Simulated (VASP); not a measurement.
Input of a VASP 6.6.1 run:

INCAR

```
SYSTEM = SiRu5
PREC = Accurate ; ENCUT = 520
EDIFF = 1E-6 ; ISMEAR = 0
SIGMA = 0.1 ; LREAL = .False.
LASPH = .True. ; NELM = 80
ALGO = Normal ; ISIF = 2
LWAVE = .False. ; LCHARG = .False.
LDIPOL = .True. ; IDIPOL = 3
DIPOL = 0.5 0.5 0.388 ; GGA = CA
NBANDS = 46
```

The input KPOINTS:

```
regular mesh
0
Gamma
  12 12 1
  0 0 0
```

The input POSCAR:

```
SiRu5
1.0
    2.6740588505      0.0000000000      0.0000000000
   -1.3370294252      2.3158028957      0.0000000000
    0.0000000000      0.0000000000     23.8999247755
Ru Si
5 1
Direct
    0.6666666667      0.3333333333      0.1673645435
    0.3333333333      0.6666666667      0.2557907839
    0.6666666667      0.3333333333      0.3443582822
    0.3333333333      0.6666666667      0.4334512798
    0.6666666667      0.3333333333      0.5188269374
    1.1666666667      0.6666666667      0.6058744226
```

Potentials or basis: VASP PAW LDA potentials, release 64 (Ru_pv, Si).

Launch:

```bash
$ cat potpaw_LDA.64/Ru_pv/POTCAR potpaw_LDA.64/Si/POTCAR > POTCAR
$ mpirun -np 1 vasp_std > vasp.out
```

Estimate the largest force.

0.791 eV/Å.

Estimate the band gap on the k mesh.

zero (bands 37 and 38 overlap by 2.56 eV).

Forces on the atoms (eV/Å):
```
Ru   0.005  0.002  0.776
Ru  -0.027 -0.009 -0.690
Ru   0.036  0.009 -0.026
Ru  -0.044 -0.064 -0.767
Ru  -0.375 -0.162  0.678
Si   0.406  0.225  0.028
```

The LDA single point behind this (6 atoms in its input) needed 12 min on one MPI rank of Intel Xeon 6975P-C (Granite Rapids). The host was shared with other jobs, which can slow a run.
